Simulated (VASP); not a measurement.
Here is a VASP 6.6.1 calculation.

The input POSCAR:

```
Cr
1.0
    0.0000000000      2.5559108006      2.5559108006
    2.5559108006      0.0000000000      2.5559108006
    2.5559108006      2.5559108006      0.0000000000
Cr
2
Direct
    0.1250000000      0.1250000000      0.1250000000
    0.8750000000      0.8750000000      0.8750000000
```

File INCAR.step1:

```
ALGO = Normal
EDIFF = 1E-5
ENCUT = 550
GGA = PE
GGA_COMPAT = False
ISMEAR = -1
LASPH = True
LCHARG = False
LREAL = False
LWAVE = True
NBANDS = 19
NELM = 120
PREC = Accurate
SIGMA = 0.1
```

Contents of INCAR.step2:

```
ALGO = Normal
EDIFF = 1E-6
ENCUT = 550
GGA_COMPAT = False
ISIF = 2
ISMEAR = -1
ISTART = 1
LASPH = True
LCHARG = True
LELF = True
LMIXTAU = True
LREAL = False
LVHAR = True
LWAVE = False
METAGGA = R2SCAN
NBANDS = 19
NELM = 120
PREC = Accurate
SIGMA = 0.1
```

The input KPOINTS:

```
k-points
0
Gamma
  12 12 12
```

Potentials or basis: VASP PAW PBE potentials, release 64 (Cr_pv).

Command:

```console
$ cat potpaw_PBE.64/Cr_pv/POTCAR > POTCAR
$ cp INCAR.step1 INCAR
$ mpirun -np 1 vasp_std > vasp.out
$ cp INCAR.step2 INCAR
$ mpirun -np 1 vasp_std > vasp.out
```

(1) What does it give for the pressure?

(2) Estimate the band gap on the k mesh.

Results:

(1) -2.8 GPa.

(2) zero (bands 12 and 13 overlap by 0.59 eV).

Caveat: the PAW data sets were made with another functional, which shifts forces and pressure a little; the run has no spin polarisation.

The r2SCAN single point behind this (2 atoms in its input) needed 3.4 min on one MPI rank of Intel Xeon Platinum 8375C (Ice Lake). The host was shared, so the time is rough.
